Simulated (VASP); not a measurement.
Set up this calculation in VASP 6.6.1, as the native input.

| Property | Result |
| --- | --- |
| Task | single point |
| Functional | PBE |
| Dispersion | D3(BJ) |
| Potentials or basis | VASP PAW PBE potentials, release 64 (Pt, S) |
| Cutoff | 500 eV |
| k mesh | 6 × 6 × 4 |
| Occupations | gaussian, width 0.1 eV |
| Spin | no spin polarisation |
| Dipole correction | no |
| Further INCAR settings | ALGO = Normal; EDIFF = 1e-06; NBANDS = 18 |

The structure of PtS2 lies in POSCAR:

```
PtS2
1.0
    3.5487422900      0.0000000000      0.0000000000
   -1.7743711500      3.0733008400      0.0000000000
    0.0000000000      0.0000000000      5.5970664000
Pt S
1 2
Direct
    0.0000000000      0.0000000000      0.0000000000
    0.6666666900      0.3333333400      0.7796640400
    0.3333333400      0.6666666900      0.2203359500
```

One way to write it, as run:

INCAR

```
SYSTEM = PtS2
PREC = Accurate ; ENCUT = 500
EDIFF = 1E-6 ; ISMEAR = 0
SIGMA = 0.1 ; LREAL = .False.
LASPH = .True. ; NELM = 120
ALGO = Normal ; ISIF = 2
LWAVE = .False. ; LCHARG = .False.
GGA = PE ; IVDW = 12
NBANDS = 18 ; GGA_COMPAT = .False.
```

KPOINTS

```
Automatic mesh
0
Gamma
  6 6 4
  0 0 0
```

Potentials or basis: VASP PAW PBE potentials, release 64 (Pt, S).

Run with:

```bash
$ cat potpaw_PBE.64/Pt/POTCAR potpaw_PBE.64/S/POTCAR > POTCAR
$ mpirun -np 1 vasp_std > vasp.out
```

It gave:

```yaml
Pressure: -1.2 GPa
Largest_force: 0.054 eV/Å
Band_gap_on_the_k_mesh: 1.33 eV (least direct gap 1.64 eV)
Dispersion_energy_per_atom: -0.377 eV
```

Caveat: spin-orbit coupling is left out, which moves the levels of the heavy elements.

Wall time 14 s on 1 thread of Intel(R) Xeon(R) Processor (Emerald Rapids), on a shared host, peak memory 0.19 GiB.
